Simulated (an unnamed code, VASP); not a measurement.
## One calculation of SiNi3, two programs

INCAR

```
SYSTEM = SiNi3
PREC = Accurate
ENCUT = 520
EDIFF = 1E-7
ISMEAR = 0
SIGMA = 0.15
LREAL = .False.
LASPH = .True.
NELM = 80
ALGO = Fast
ISIF = 2
LWAVE = .False.
LCHARG = .False.
GGA = PE
NBANDS = 63
```

File KPOINTS:

```
regular mesh
0
Gamma
  13 13 5
  0 0 0
```

Contents of POSCAR:

```
SiNi3
1.0
    0.0000000000     -3.5062596265      0.0000000000
    0.0000000000      0.0000000000     -3.5062596265
   16.5187788796      0.0000000000      0.0000000000
Si Ni
3 9
Direct
    1.0000000000      1.0000000000      0.1591836434
    1.0000000000      1.0000000000      0.3714426519
    1.0000000000      1.0000000000      0.5837016604
    0.5000000000      0.5000000000      0.5837016604
    0.5000000000      0.5000000000      0.1591836434
    0.5000000000      0.5000000000      0.3714426519
    0.0000000000      0.5000000000      0.0530541392
    0.0000000000      0.5000000000      0.2653131477
    0.0000000000      0.5000000000      0.4775721562
    0.5000000000      1.0000000000      0.0530541392
    0.5000000000      1.0000000000      0.2653131477
    0.5000000000      1.0000000000      0.4775721562
```

Input for the unnamed code:

```yaml
crystal:
  lattice:
    - [0.0, -3.5062596265, 0.0]
    - [0.0, 0.0, -3.5062596265]
    - [16.5187788796, 0.0, 0.0]
  atoms:
    - { symbol: Si, position: [1.0, 1.0, 0.1591836434] }
    - { symbol: Si, position: [1.0, 1.0, 0.3714426519] }
    - { symbol: Si, position: [1.0, 1.0, 0.5837016604] }
    - { symbol: Ni, position: [0.5, 0.5, 0.5837016604] }
    - { symbol: Ni, position: [0.5, 0.5, 0.1591836434] }
    - { symbol: Ni, position: [0.5, 0.5, 0.3714426519] }
    - { symbol: Ni, position: [0.0, 0.5, 0.0530541392] }
    - { symbol: Ni, position: [0.0, 0.5, 0.2653131477] }
    - { symbol: Ni, position: [0.0, 0.5, 0.4775721562] }
    - { symbol: Ni, position: [0.5, 1.0, 0.0530541392] }
    - { symbol: Ni, position: [0.5, 1.0, 0.2653131477] }
    - { symbol: Ni, position: [0.5, 1.0, 0.4775721562] }
basis:
  ecutwfc: 420
kpoints:
  mp_grid: { grid: [13, 13, 5] }
hamiltonian:
  xc: pbe
scf:
  occupations: { method: gaussian, width: 0.15 }
output:
  forces: true
  stress: true
  eigenvalues: true
```

Alike in both runs: task single point; functional PBE; k mesh 13 × 13 × 5; occupations gaussian, width 0.15 eV; no spin polarisation.

```csv
,VASP,unnamed code
version,VASP 6.6.1,unnamed code
potentials or method,"VASP PAW PBE potentials, release 64 (Si, Ni)","scalar-relativistic, plane waves, PAW"
plane-wave cutoff (eV),520,420
valence electrons in the cell,102,174
```

|  | VASP | unnamed code | unnamed code less VASP |
| --- | --- | --- | --- |
| gap on the k mesh at the Fermi level (eV) | none | none | - |
| rms of the force components (eV/Å) | 0.244 | 0.244 | -0.0005 |

Atom by atom the forces differ by 0.005 eV/Å (rms over components). A gap of «none» marks a metal or a gap that the smearing closes. The functional is the same, so the differences come from potentials, cutoffs and numerics. VASP's potentials hold 102 valence electrons a cell and the unnamed code's 174, so a difference there can come from the potentials and not from the codes.

Time and hardware:

|  | unnamed code | VASP |
| --- | --- | --- |
| wall time | 49 s | not given |
| run on | 2 threads | 1 core |
| processor | Intel Xeon 6975P-C (Granite Rapids) | virtual AMD Turin |
| launch command | `dft run input.yaml --threads 2 --pin off --max-ram 5120MiB --backend cpu --events-out ev --progress --plain --runs-dir out` | `mpirun -np 1 vasp_std > vasp.out` |

Each run was timed once on a shared host, so it is rough. A time includes anything else that the run computed. The unnamed code was a development build. These times show the scale of the cost.
